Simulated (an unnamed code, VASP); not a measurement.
**Os: VASP beside the unnamed code**

```xyz
2
Lattice="2.7175 0.0000 0.0000 -1.3588 2.3534 0.0000 0.0000 0.0000 4.2845" Properties=species:S:1:pos:R:3 pbc="T T T"
Os    0.0000    1.5690    1.0711
Os    1.3588    0.7845    3.2133
```

Alike in both runs: task single point; functional LDA; k mesh 13 × 13 × 8; occupations gaussian, width 0.01 eV; no spin polarisation.

|  | VASP | unnamed code |
| --- | --- | --- |
| version | VASP 6.6.1 | unnamed code |
| potentials or method | VASP PAW LDA potentials, release 64 (Os), cutoff 520 eV | plane waves (420 eV) with PAW, scalar-relativistic |
| valence electrons in the cell | 16 | 32 |

```csv
,VASP,unnamed code,unnamed code less VASP
pressure (GPa),0.9,-0.1,-0.97
"traceless stress, the component that is largest in VASP (GPa)",-0.86,-0.76,+0.098
```

LDA's correlation is that of Perdew and Zunger in VASP and of Perdew and Wang (1992) in the unnamed code. VASP's potentials hold 16 valence electrons a cell and the unnamed code's 32, so a difference there can come from the potentials and not from the codes.

Spin-orbit coupling is off throughout.

How long it took:

|  | VASP | unnamed code |
| --- | --- | --- |
| wall time | not given | 1.1 s |
| run on | 1 core | 2 threads |
| processor | Intel Xeon Platinum 8259CL (Skylake/Cascade Lake) | Arm Neoverse V2 |
| launch command | `mpirun -np 1 vasp_std > vasp.out` | `dft run input.yaml --threads 2 --pin off --max-ram 5120MiB --backend cpu --events-out ev --progress --plain --runs-dir out` |

Each run was timed once on a host shared with other jobs, which can slow it. A time includes anything else that the run computed. The unnamed code was a development build.
